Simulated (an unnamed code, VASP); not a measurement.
**One calculation of InSe, two programs**

```xyz
8
Lattice="1.6424 0.0000 -4.8023 0.0000 4.1011 0.0000 9.9884 1.6404 4.6486" Properties=species:S:1:pos:R:3 pbc="T T T"
In    5.2573    0.0000   -2.2311
In    9.4303    2.0505    2.4943
In    6.3734    0.0000    2.0774
In    2.2004    2.0505   -2.6480
Se    3.2479    0.0000   -4.0177
Se    7.4209    2.0505    0.7077
Se    8.3828    0.0000    3.8640
Se    4.2098    2.0505   -0.8614
```

Alike in both runs: task single point; functional r2SCAN; k mesh 5 × 7 × 3; occupations gaussian, width 0.05 eV; no spin polarisation.

```csv
,VASP,unnamed code
version,VASP 6.6.1,unnamed code
potentials or method,"VASP PAW PBE potentials, release 64 (In_d, Se)","scalar-relativistic, plane waves, PAW"
plane-wave cutoff (eV),520,500
valence electrons in the cell,76,116
```

|  | VASP | unnamed code | unnamed code less VASP |
| --- | --- | --- | --- |
| gap on the k mesh at the Fermi level (eV) | 0.40 | 0.40 | +0.003 |
| least direct gap on the mesh (eV) | 0.84 | 0.84 | +0.002 |
| pressure (GPa) | -0.1 | -0.2 | -0.03 |
| traceless stress, the component that is largest in VASP (GPa) | -2.31 | -2.31 | -0.001 |
| rms of the force components (eV/Å) | 0.288 | 0.284 | -0.0039 |

VASP's potentials were made for PBE, not for r2SCAN. Atom by atom the forces differ by 0.008 eV/Å (rms over components). VASP's potentials hold 76 valence electrons a cell and the unnamed code's 116, so a difference there can come from the potentials and not from the codes.

Run times:

|  | VASP | unnamed code |
| --- | --- | --- |
| wall time | not given | 65 s |
| run on | 1 core | 2 threads |
| processor | virtual AMD Turin | Intel Xeon Platinum 8259CL (Skylake/Cascade Lake) |
| launch command | `mpirun -np 1 vasp_std > vasp.out` | `dft run input.yaml --threads 2 --pin off --max-ram 5120MiB --backend cpu --events-out ev --progress --plain --runs-dir out` |

Each time is that of a single run on a host shared with other jobs, which can slow it. A time includes anything else that the run computed. The unnamed code was a development build.
